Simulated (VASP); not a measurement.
The system is HgTe.

```
Hg Te
1.0
     4.65544    0.00000    0.00000
    -2.32772    4.03173    0.00000
     0.00000    0.00000   10.42319
Hg Te
3 3
Direct
  0.31614 0.31614 0.00000
  0.00000 0.68386 0.66667
  0.68386 0.00000 0.33333
  0.48557 0.48557 0.50000
  0.00000 0.51443 0.16667
  0.51443 0.00000 0.83333
```

* Program: VASP 6.6.1
* Task: relaxation of cell and atoms
* Functional: PBE
* Potentials or basis: VASP PAW PBE potentials, release 64 (Hg, Te)
* Cutoff: 600 eV
* k mesh: 6 × 6 × 4
* Occupations: gaussian, width 0.02 eV
* Spin: no spin polarisation

At the start: pressure 1.2 GPa; volume 32.61 Å³/atom.

Q: Where does the relaxation end?

A: Over 11 steps the energy falls by 4.0 meV/atom and the volume is 33.67 Å³/atom (+3.3 %); space group P3_121 (No. 152, to 0.05 Å).

Step by step:
```tsv
step	energy change (eV)	largest force (eV/Å)	pressure (GPa)	volume (Å³)
1	0.0000	0.1788	1.21	195.64
2	-0.0191	0.0832	-0.35	202.68
3	-0.0212	0.0230	0.01	200.93
4	-0.0212	0.0267	0.00	201.04
5	-0.0220	0.0254	-0.01	201.19
6	-0.0236	0.0212	-0.01	201.64
7	-0.0231	0.0125	-0.01	202.52
8	-0.0240	0.0175	-0.01	202.01
9	-0.0240	0.0065	0.03	201.91
10	-0.0241	0.0059	0.04	201.88
11	-0.0241	0.0044	0.03	202.04
```

Final structure:
```xyz
6
Lattice="4.7361 0.0000 0.0000 -2.3680 4.1016 0.0000 0.0000 0.0000 10.4012" Properties=species:S:1:pos:R:3 pbc="T T T"
Hg    0.7527    1.3038    0.0000
Hg   -1.6153    2.7978    6.9341
Hg    3.2306    0.0000    3.4671
Te    1.1514    1.9943    5.2006
Te    3.5194    2.1073    1.7335
Te    2.4333    0.0000    8.6676
```

Cost: the PBE cell relaxation behind this (6 atoms in its input) needed 17 min of wall time on one MPI rank of Intel Xeon Platinum 8488C (Sapphire Rapids). Launch command: `mpirun -np 1 vasp_std > vasp.out`. The host was shared with other jobs.
